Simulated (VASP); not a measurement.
# MgCdN2: single point with PBE

Crystal: MgCdN2.

```
CELL_PARAMETERS angstrom
3.55288 0.00000 0.00000
-1.77644 3.07689 0.00000
0.00000 0.00000 5.98383
ATOMIC_POSITIONS crystal
Mg 0.66667 0.33333 0.15344
Cd 0.00000 0.00000 0.50000
N 0.66667 0.33333 0.77223
N 0.33333 0.66667 0.22777
```

| Property | Result |
| --- | --- |
| Program | VASP 6.6.1 |
| Task | single point |
| Functional | PBE |
| Potentials or basis | VASP PAW PBE potentials, release 64 (Mg, Cd, N) |
| Cutoff | 600 eV |
| k mesh | 6 × 6 × 4 |
| Occupations | gaussian, width 0.1 eV |
| Spin | no spin polarisation |
| Dipole correction | no |
| Further INCAR settings | ALGO = Normal; EDIFF = 1e-06; NBANDS = 20 |

```yaml
Pressure: -9.6 GPa
Largest_force: 1.912 eV/Å
Band_gap_on_the_k_mesh: zero (band 12 reaches 1.11 eV, above the bottom of band 13 at 0.08 eV)
```

Forces on the atoms (eV/Å):
```
Mg   0.000  0.000 -1.912
Cd   0.000  0.000  1.695
N    0.000  0.000 -1.019
N    0.000  0.000  1.236
```

Stress tensor (GPa, compression positive):
```
 -8.46   0.00   0.00
  0.00  -8.46   0.00
  0.00   0.00 -11.74
```

Levels at points of the mesh, in eV from the Fermi level:
| k point | band 9 | band 10 | band 11 | band 12 | band 13 | band 14 | band 15 | band 16 |
| --- | --- | --- | --- | --- | --- | --- | --- | --- |
| (0.00, 0.00, 0.00) | -0.40 | -0.40 | -0.16 | 0.36 | 0.36 | 1.24 | 5.39 | 7.95 |
| (0.50, 0.00, 0.00) | -1.98 | -1.72 | -1.09 | -0.38 | 0.22 | 3.90 | 4.62 | 7.21 |
| (0.00, 0.00, 0.50) | -1.74 | -0.44 | -0.44 | 0.42 | 0.42 | 2.85 | 4.50 | 9.16 |
| (0.50, 0.00, 0.50) | -2.50 | -0.91 | -0.91 | -0.12 | -0.02 | 3.46 | 4.33 | 7.67 |

It took 72 s on 1 thread of Intel Xeon 8259CL, with other jobs on the host, peak memory 0.21 GiB.

Caveat: forces of over 1 eV/Å act on the atoms, so gaps and moduli don't describe the material at rest.
